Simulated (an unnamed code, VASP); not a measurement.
## One calculation of CsZn4Mo, two programs

```
Cs Zn Mo
1.0
     4.32583    0.00000    0.00000
     0.00000    4.32583    0.00000
     0.00000    0.00000    8.87874
Cs Zn Mo
1 4 1
Direct
  0.00000 0.00000 0.00000
  0.50000 0.00000 0.65416
  0.00000 0.50000 0.34584
  0.50000 0.00000 0.34584
  0.00000 0.50000 0.65416
  0.50000 0.50000 0.50000
```

Change from the starting cell: species swapped into the KCeF4 type (P4/mmm, No. 123).

Alike in both runs: functional PBE; k mesh 10 × 10 × 4; occupations gaussian, width 0.1 eV; no spin polarisation.

The unnamed code relaxed the structure, and its values are those at the end. VASP's run is a single point on that final structure, the one shown.

|  | VASP | unnamed code |
| --- | --- | --- |
| version | VASP 6.6.1 | unnamed code |
| potentials or method | VASP PAW PBE potentials, release 64 (Cs_sv, Zn, Mo_sv) | scalar-relativistic, plane waves, PAW |
| plane-wave cutoff (eV) | 520 | 420 |
| valence electrons in the cell | 71 | 71 |

```csv
,VASP,unnamed code,unnamed code less VASP
gap on the k mesh at the Fermi level (eV),none,none,-
pressure (GPa),0.2,0.0,-0.18
rms of the force components (eV/Å),0.011,0.001,-0.0108
```

A gap of «none» marks a metal or a gap that the smearing closes. The functional is the same, so the differences come from potentials, cutoffs and numerics.

Neither program's run includes spin-orbit coupling.

Cost of the runs:

|  | unnamed code | VASP |
| --- | --- | --- |
| wall time | 249 s | not given |
| run on | 1 thread | 1 core |
| processor | Arm Neoverse N1 | virtual AMD Turin |
| launch command | `dft run input.yaml --threads 1 --pin off --max-ram 2560MiB --backend cpu --events-out ev --progress --plain --runs-dir out` | `mpirun -np 1 vasp_std > vasp.out` |

Each time is that of a single run on a shared host, so it is rough. The unnamed code's time covers its whole relaxation, of 4 steps. The unnamed code was a development build.
